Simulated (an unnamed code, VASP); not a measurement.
# Hf3Ta2O in VASP and in the unnamed code

```xyz
6
Lattice="5.6307 0.0000 0.0000 -2.8153 4.8763 0.0000 0.0000 0.0000 3.4013" Properties=species:S:1:pos:R:3 pbc="T T T"
Hf    2.8153    0.0000    1.7007
Hf    1.4077    2.4382    1.7007
Hf   -1.4077    2.4382    1.7007
Ta    0.0000    3.2509    0.0000
Ta    2.8153    1.6254    0.0000
O     0.0000    0.0000    0.0000
```

Change from the starting cell: species swapped into the ErCo3B2 type (P6/mmm, No. 191).

Alike in both runs: task relaxation of cell and atoms; functional PBE; k mesh 6 × 6 × 6; occupations gaussian, width 0.1 eV; no spin polarisation.

|  | VASP | unnamed code |
| --- | --- | --- |
| version | VASP 6.6.1 | unnamed code |
| potentials or method | VASP PAW PBE potentials, release 64 (Hf_pv, Ta_pv, O), cutoff 600 eV | scalar-relativistic, plane waves, PAW |
| valence electrons in the cell | 58 | 110 |

```tsv
	VASP	unnamed code	unnamed code less VASP
gap on the k mesh at the Fermi level, each at its own relaxed structure (eV)	none	none	-
relaxed volume (Å³/atom)	22.63	22.75	+0.119
relaxed length of the cell vector where the two differ most in proportion (Å)	4.497	4.540	+0.0427
```

A gap of «none» marks a metal or a gap that the smearing closes. VASP's potentials hold 58 valence electrons a cell and the unnamed code's 110, so a difference there can come from the potentials and not from the codes.

Spin-orbit coupling is off throughout. Noted on VASP's run: the volume moved by over 15 %.

How long it took:

- unnamed code: 163 s of wall time on 1 thread of an Arm Neoverse V2, started by `dft run input.yaml --threads 1 --pin off --max-ram 2560MiB --backend cpu --events-out ev --progress --plain --runs-dir out`.

Each time is that of a single run on a shared host, so it is rough. The unnamed code's time covers its whole relaxation, of 13 steps. The unnamed code was a development build.
